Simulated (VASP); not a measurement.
# TePb (Fm-3m) in VASP: single point with r2SCAN

Aim: the single point of TePb with r2SCAN.

Program: VASP 6.6.1. These are calculated values, not measurements. Logs are shortened: lines on timing, memory, paths and dates and some standing lists are left out, and cuts for length are marked.

## (1) The cell of the first run

Symmetry: Fm-3m, No. 225, cubic system. The conventional cell has a = 6.443 Å, b = 6.443 Å, c = 6.443 Å, α = 90.00°, β = 90.00°, γ = 90.00°. Within 4.2 Å of Te (site symmetry m-3m) lie 6 Pb at 3.22 Å. Within 4.2 Å of Pb (site symmetry m-3m) lie 6 Te at 3.22 Å.

## (2) Single point, r2SCAN

POSCAR reads:

```
TePb
1.0
    0.0000000000      3.2217250347      3.2217250347
    3.2217250347      0.0000000000      3.2217250347
    3.2217250347      3.2217250347      0.0000000000
Te Pb
1 1
Direct
    0.5000000000      0.5000000000      0.5000000000
    0.0000000000      0.0000000000      0.0000000000
```

INCAR.step1 reads:

```
PREC = Accurate
ENCUT = 550
ISMEAR = 0
SIGMA = 0.02
LREAL = F
LASPH = T
NELM = 120
NBANDS = 17
GGA = PE
ALGO = Normal
EDIFF = 1E-5
LWAVE = T
LCHARG = F
GGA_COMPAT = F
```

INCAR.step2 reads:

```
PREC = Accurate
ENCUT = 550
EDIFF = 1E-6
ISMEAR = 0
SIGMA = 0.02
LREAL = F
LASPH = T
NELM = 120
ALGO = Normal
ISIF = 2
LWAVE = F
LCHARG = T
METAGGA = R2SCAN
LMIXTAU = T
LELF = T
LVHAR = T
NBANDS = 17
ISTART = 1
GGA_COMPAT = F
```

KPOINTS reads:

```
Automatic mesh
0
Gamma
  8 8 8
```

Potentials or basis: VASP PAW PBE potentials, release 64 (Te, Pb_d).

Run with:

```sh
> cat potpaw_PBE.64/Te/POTCAR potpaw_PBE.64/Pb_d/POTCAR > POTCAR
> cp INCAR.step1 INCAR
> mpirun -np 1 vasp_std > vasp.out
> cp INCAR.step2 INCAR
> mpirun -np 1 vasp_std > vasp.out
```

OUTCAR:

```text
PREC = Accurate
   ENCUT = 550
   EDIFF = 1E-6
   ISMEAR = 0
   LREAL = F
   LASPH = T
   NELM = 120
   ISIF = 2
   METAGGA = R2SCAN
   ISTART = 1

 ion  position               nearest neighbor table
   1  0.500  0.500  0.500-   2 3.22   2 3.22   2 3.22   2 3.22   2 3.22   2 3.22
   2  0.000  0.000  0.000-   1 3.22   1 3.22   1 3.22   1 3.22   1 3.22   1 3.22

  LATTYP: Found a face centered cubic cell.
 ALAT       =     6.4434500694

  Lattice vectors:

 A1 = (   0.0000000000,   3.2217250347,   3.2217250347)
 A2 = (   3.2217250347,   0.0000000000,   3.2217250347)
 A3 = (   3.2217250347,   3.2217250347,   0.0000000000)

Analysis of symmetry for initial positions (statically):
=====================================================================
 Subroutine PRICEL returns:
 Original cell was already a primitive cell.

 Routine SETGRP: Setting up the symmetry group for a
 face centered cubic supercell.

 Subroutine GETGRP returns: Found 48 space group operations
 (whereof 48 operations were pure point group operations)
 out of a pool of 48 trial point group operations.

The static configuration has the point symmetry O_h .

Analysis of symmetry for dynamics (positions and initial velocities):
=====================================================================
 Subroutine PRICEL returns:
 Original cell was already a primitive cell.

 Routine SETGRP: Setting up the symmetry group for a
 face centered cubic supercell.

 Subroutine GETGRP returns: Found 48 space group operations
 (whereof 48 operations were pure point group operations)
 out of a pool of 48 trial point group operations.

The dynamic configuration has the point symmetry O_h .

 Subroutine INISYM returns: Found 48 space group operations
 (whereof 48 operations are pure point group operations),
 and found     1 'primitive' translations

----------------------------------------------------------------------------------------

                                     Primitive cell

  volume of cell :      66.8799

  direct lattice vectors                    reciprocal lattice vectors
     0.000000000  3.221725035  3.221725035    -0.155196361  0.155196361  0.155196361
     3.221725035  0.000000000  3.221725035     0.155196361 -0.155196361  0.155196361
     3.221725035  3.221725035  0.000000000     0.155196361  0.155196361 -0.155196361

  length of vectors
     4.556207238  4.556207238  4.556207238     0.268807982  0.268807982  0.268807982

  position of ions in fractional coordinates (direct lattice)
     0.500000000  0.500000000  0.500000000
     0.000000000  0.000000000  0.000000000

  ion indices of the primitive-cell ions
   primitive index   ion index
                 1           1
                 2           2

----------------------------------------------------------------------------------------

 KPOINTS: Automatic mesh

Automatic generation of k-mesh.
 Grid dimensions read from file:
 generate k-points for:    8    8    8

 Generating k-lattice:

  Cartesian coordinates                     Fractional coordinates (reciprocal lattice)
    -0.019399545  0.019399545  0.019399545     0.125000000  0.000000000  0.000000000
     0.019399545 -0.019399545  0.019399545     0.000000000  0.125000000  0.000000000
     0.019399545  0.019399545 -0.019399545     0.000000000  0.000000000  0.125000000

  Length of vectors
     0.033600998  0.033600998  0.033600998

  Shift w.r.t. Gamma in fractional coordinates (k-lattice)
     0.000000000  0.000000000  0.000000000

 Subroutine IBZKPT returns following result:
 ===========================================

 Found     29 irreducible k-points:

 Following reciprocal coordinates:
            Coordinates               Weight
  0.000000  0.000000  0.000000      1.000000
  0.125000  0.000000  0.000000      8.000000
  0.250000  0.000000  0.000000      8.000000
  0.375000  0.000000  0.000000      8.000000
  0.500000  0.000000  0.000000      4.000000
  0.125000  0.125000  0.000000      6.000000
[... 16 lines left out ...]
  0.500000  0.250000  0.125000     48.000000
 -0.375000  0.250000  0.125000     24.000000
 [... further k-points ...]
   k-points           NKPTS =     29   k-points in BZ     NKDIM =     29   number of bands    NBANDS=     17
   number of dos      NEDOS =    301   number of ions     NIONS =      2
   total plane-waves  NPLWV =  46656
   dimension x,y,z NGX =    36 NGY =   36 NGZ =   36
   dimension x,y,z NGXF=    72 NGYF=   72 NGZF=   72
   ions per type =               1   1
   NGX,Y,Z   is equivalent  to a cutoff of  13.14, 13.14, 13.14 a.u.
   NGXF,Y,Z  is equivalent  to a cutoff of  26.27, 26.27, 26.27 a.u.
 SYSTEM =  unknown system
   PREC   = accura    normal or accurate (medium, high low for compatibility)
   ISTART =      1    job   : 0-new  1-cont  2-samecut
   ICHARG =      0    charge: 1-file 2-atom 10-const
   ISPIN  =      1    spin polarized calculation?
   LNONCOLLINEAR =      F non collinear calculations
   LSORBIT =      F    spin-orbit coupling
   LASPH  =      T    aspherical Exc in radial PAW
   ENCUT  =  550.0 eV  40.42 Ry    6.36 a.u.   8.71  8.71  8.71*2*pi/ulx,y,z
   NELM   =    120;   NELMIN=  2; NELMDL=  0     # of ELM steps
   EDIFF  = 0.1E-05   stopping-criterion for ELM
   LREAL  =      F    real-space projection
   EDIFFG = 0.1E-04   stopping-criterion for IOM
   NSW    =      0    number of steps for IOM
   IBRION =     -1    ionic relax: 0-MD 1-quasi-New 2-CG
   NFREE  =      0    steps in history (QN), initial steepest desc. (CG)
   ISIF   =      2    stress and relaxation
   ISYM   =      2    0-nonsym 1-usesym 2-fastsym
   POTIM  = 0.5000    time-step for ionic-motion
   TEBEG  =    0.0;   TEEND  =   0.0 temperature during run
   PSTRESS=    0.0 pullay stress
   NELECT =      20.0000    total number of electrons
   NUPDOWN=      -1.0000    fix difference up-down
   EMIN   =  10.00;   EMAX   =-10.00  energy-range for DOS
   EFERMI =   0.00;   METHOD = LEGACY
   ISMEAR =     0;   SIGMA  =   0.02  broadening in eV -4-tet -1-fermi 0-gaus
   EFERMI_NEDOS =   21; number of points for ismear=-14 and -15
   IALGO  =     38    algorithm
   IMIX   =      4    mixing-type and parameters
     AMIX     =   0.40;   BMIX     =  1.00
     AMIX_MAG =   1.60;   BMIX_MAG =  1.00
  volume/ion in A,a.u.               =      33.44       225.66
  Fermi-wavevector in a.u.,A,eV,Ry     =   1.094762  2.068800 16.306633  1.198504
  Thomas-Fermi vector in A             =   2.231073
   LORBIT       =      0    0 simple, 1 ext, 2 COOP (PROOUT), +10 PAW based schemes
   METAGGA = R2SCAN    functional components
   LHFCALC =     F    Hartree Fock is set to
   AEXX    =    0.0000 exact exchange contribution
   IVDW    =     0    specifies the selected vdW correction
   LEPSILON=     F    determine dielectric tensor
   LRPA    =     F    only Hartree local field effects (RPA)
 non-spin polarized calculation
 Gauss-broadening in eV      SIGMA  =   0.02
  energy-cutoff  :      550.00
  volume of cell :       66.88
 maximum number of plane-waves:      1972
   NGX = 17   NGY = 17   NGZ = 17

 number of electron      20.0000002 magnetization

 Free energy of the ion-electron system (eV)
  ---------------------------------------------------
  ext. energy  EPLUGINS =         0.00000000
  ---------------------------------------------------
  free energy    TOTEN  =       -82.68863196 eV

  energy without entropy =      -82.68863196  energy(sigma->0) =      -82.68863196

 E-fermi :   5.7623     XC(G=0):  -9.8578

 val. band max:        5.6367252653   @ k =   0.5000   0.0000   0.0000
 cond. band min:       6.6380725466   @ k =   0.5000   0.0000   0.0000
 fundamental gap:      1.0013472813
 Fermi energy:         5.7623059340

 k-point     1 :       0.0000    0.0000    0.0000
  band No.  band energies     occupation
      1     -11.7622      2.00000
      2     -11.7622      2.00000
      3     -11.7493      2.00000
      4     -11.7493      2.00000
      5     -11.7493      2.00000
      6      -6.9675      2.00000
[... 9 lines left out ...]
     16      11.7860      0.00000
     17      13.4227      0.00000

 k-point     2 :       0.1250    0.0000    0.0000
  band No.  band energies     occupation
      1     -11.7644      2.00000
      2     -11.7644      2.00000
      3     -11.7489      2.00000
      4     -11.7471      2.00000
      5     -11.7471      2.00000
      6      -6.8250      2.00000
[... 9 lines left out ...]
     16      12.0915      0.00000
     17      14.5485      0.00000

 k-point     3 :       0.2500    0.0000    0.0000
  band No.  band energies     occupation
      1     -11.7705      2.00000
      2     -11.7705      2.00000
      3     -11.7481      2.00000
      4     -11.7409      2.00000
      5     -11.7409      2.00000
      6      -6.4142      2.00000
[... 9 lines left out ...]
     16      12.9217      0.00000
     17      16.5799      0.00000

 k-point     4 :       0.3750    0.0000    0.0000
  band No.  band energies     occupation
      1     -11.7769      2.00000
      2     -11.7769      2.00000
      3     -11.7473      2.00000
      4     -11.7342      2.00000
      5     -11.7342      2.00000
      6      -5.8208      2.00000
[... 9 lines left out ...]
     16      14.1874      0.00000
     17      16.9531      0.00000
[... 343 lines left out ...]
      1     -11.7881      2.00000
      2     -11.7639      2.00000
      3     -11.7505      2.00000
      4     -11.7366      2.00000
      5     -11.7354      2.00000
      6      -6.0714      2.00000
[... 9 lines left out ...]
     16      14.8264      0.00000
     17      15.1153      0.00000

 k-point    23 :       0.5000    0.2500    0.1250
  band No.  band energies     occupation
      1     -11.7945      2.00000
      2     -11.7691      2.00000
      3     -11.7466      2.00000
      4     -11.7352      2.00000
      5     -11.7309      2.00000
      6      -5.5400      2.00000
[... 9 lines left out ...]
     16      15.0477      0.00000
     17      16.2843      0.00000

 k-point    24 :      -0.3750    0.2500    0.1250
  band No.  band energies     occupation
      1     -11.7965      2.00000
      2     -11.7719      2.00000
      3     -11.7430      2.00000
      4     -11.7371      2.00000
      5     -11.7286      2.00000
      6      -5.2194      2.00000
[... 9 lines left out ...]
     16      15.9126      0.00000
     17      16.4051      0.00000

 [... further k-points ...]

------------------------ aborting loop because EDIFF is reached ----------------------------------------

  FORCE on cell =-STRESS in cart. coord.  units (eV):
  Direction    XX          YY          ZZ          XY          YZ          ZX
  --------------------------------------------------------------------------------------
  -------------------------------------------------------------------------------------
  Total        0.8181869      0.8181869      0.8181869      0.0000000     -0.0000000      0.0000000
  in kB       19.6005256     19.6005256     19.6005256      0.0000000     -0.0000000      0.0000000
  external PRESSURE =      19.6005256 kB  Pullay stress =       0.0000000 kB

 VOLUME and BASIS-vectors are now :
 -----------------------------------------------------------------------------
  energy-cutoff  :      550.00
  volume of cell :       66.88
      direct lattice vectors                 reciprocal lattice vectors
     0.000000000  3.221725035  3.221725035    -0.155196361  0.155196361  0.155196361
     3.221725035  0.000000000  3.221725035     0.155196361 -0.155196361  0.155196361
     3.221725035  3.221725035  0.000000000     0.155196361  0.155196361 -0.155196361

 POSITION                                       TOTAL-FORCE (eV/Angst)
 -----------------------------------------------------------------------------------
      3.22173      3.22173      3.22173        -0.000000      0.000000     -0.000000
      0.00000      0.00000      0.00000         0.000000     -0.000000      0.000000
 -----------------------------------------------------------------------------------
    total drift:                               -0.000000      0.000000      0.000000

  FREE ENERGIE OF THE ION-ELECTRON SYSTEM (eV)
  ---------------------------------------------------
  free  energy   TOTEN  =       -82.6886319592 eV

  energy  without entropy=      -82.6886319592  energy(sigma->0) =      -82.68863196
```

Run time: 1.7 min. Hardware: 1 thread of Intel Xeon 8481C, shared host; peak memory 0.24 GiB.

What came out:

```
Free energy            : -82.6886 eV
Pressure               : 2.0 GPa
Band gap on the k mesh : 1.00 eV
```

Caveat: the PAW data sets were made with another functional, which shifts forces and pressure a little; spin-orbit coupling is left out, which moves the levels of the heavy elements. A k mesh can miss the band edges.
